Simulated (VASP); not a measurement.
WI, 2 atoms in the cell. The structure is cubic, space group F-43m (No. 216). The conventional cell has a = 6.359 Å, b = 6.359 Å, c = 6.359 Å, α = 90.00°, β = 90.00°, γ = 90.00°. W (site symmetry -43m) has 4 I at 2.75 Å within 3.6 Å. Within 3.6 Å of I (site symmetry -43m) lie 4 W at 2.75 Å. 

```yaml
Program: VASP 6.6.1
Task: single point
Functional: r2SCAN
Potentials_or_basis: VASP PAW PBE potentials, release 64 (W_sv, I)
Cutoff: 550 eV
k_mesh: 5 × 5 × 5
Occupations: fermi-dirac, width 0.1 eV
Spin: no spin polarisation
Dipole_correction: no
Further_INCAR_settings: ALGO = Normal; EDIFF = 1e-06; NBANDS = 18
```

Potentials or basis: VASP PAW PBE potentials, release 64 (W_sv, I).

Command:

```sh
$ cat potpaw_PBE.64/W_sv/POTCAR potpaw_PBE.64/I/POTCAR > POTCAR
$ cp INCAR.step1 INCAR
$ mpirun -np 1 vasp_std > vasp.out
$ cp INCAR.step2 INCAR
$ mpirun -np 1 vasp_std > vasp.out
```

Hardware: 1 thread of Intel Xeon 8481C (shared host).

Question: Estimate the wall time of this run.

Answer: Wall time 54 s on 1 thread of Intel Xeon 8481C, with other jobs on the host, peak memory 0.21 GiB. Counts: k points 10.
